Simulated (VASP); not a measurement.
Set up this calculation in VASP 6.6.1, as the native input.

* Task: single point
* Functional: r2SCAN
* Potentials or basis: VASP PAW PBE potentials, release 64 (Mo_sv, Hg)
* Cutoff: 550 eV
* k mesh: 10 × 10 × 10
* Occupations: fermi-dirac, width 0.1 eV
* Spin: no spin polarisation
* Dipole correction: no
* Further INCAR settings: ALGO = Normal; EDIFF = 1e-06; NBANDS = 20

Crystal: HgMo.

```
Mo Hg
1.0
     3.45036    0.00000    0.00000
     0.00000    3.45036    0.00000
     0.00000    0.00000    3.45036
Mo Hg
1 1
Direct
  0.50000 0.50000 0.50000
  0.00000 0.00000 0.00000
```

The input as run:

POSCAR

```
HgMo
1.0
    3.4503610000      0.0000000000      0.0000000000
    0.0000000000      3.4503610000      0.0000000000
    0.0000000000      0.0000000000      3.4503610000
Mo Hg
1 1
Direct
    0.5000000000      0.5000000000      0.5000000000
    0.0000000000      0.0000000000      0.0000000000
```

INCAR.step1

```
SYSTEM = HgMo
ALGO = Normal
EDIFF = 1E-5
ENCUT = 550
GGA = PE
GGA_COMPAT = .FALSE.
ISMEAR = -1
LASPH = .TRUE.
LCHARG = .FALSE.
LREAL = .FALSE.
LWAVE = .TRUE.
NBANDS = 20
NELM = 120
PREC = Accurate
SIGMA = 0.1
```

INCAR.step2

```
SYSTEM = HgMo
ALGO = Normal
EDIFF = 1E-6
ENCUT = 550
GGA_COMPAT = .FALSE.
ISIF = 2
ISMEAR = -1
ISTART = 1
LASPH = .TRUE.
LCHARG = .TRUE.
LELF = .TRUE.
LMIXTAU = .TRUE.
LREAL = .FALSE.
LVHAR = .TRUE.
LWAVE = .FALSE.
METAGGA = R2SCAN
NBANDS = 20
NELM = 120
PREC = Accurate
SIGMA = 0.1
```

KPOINTS

```
k-points
0
G
  10 10 10
  0 0 0
```

Potentials or basis: VASP PAW PBE potentials, release 64 (Mo_sv, Hg).

The run is started by

```sh
$ cat potpaw_PBE.64/Mo_sv/POTCAR potpaw_PBE.64/Hg/POTCAR > POTCAR
$ cp INCAR.step1 INCAR
$ mpirun -np 1 vasp_std > vasp.out
$ cp INCAR.step2 INCAR
$ mpirun -np 1 vasp_std > vasp.out
```

Results of the run:

```
Pressure               : -18.0 GPa
Band gap on the k mesh : zero (bands 13 and 14 overlap by 1.75 eV)
```

Caveat: the cell stands under tension; the PAW data sets were made with another functional, which shifts forces and pressure a little; spin-orbit coupling is left out, which moves the levels of the heavy elements.

It used 180 s of CPU time on 1 thread of Intel Xeon 8481C, on a shared host.
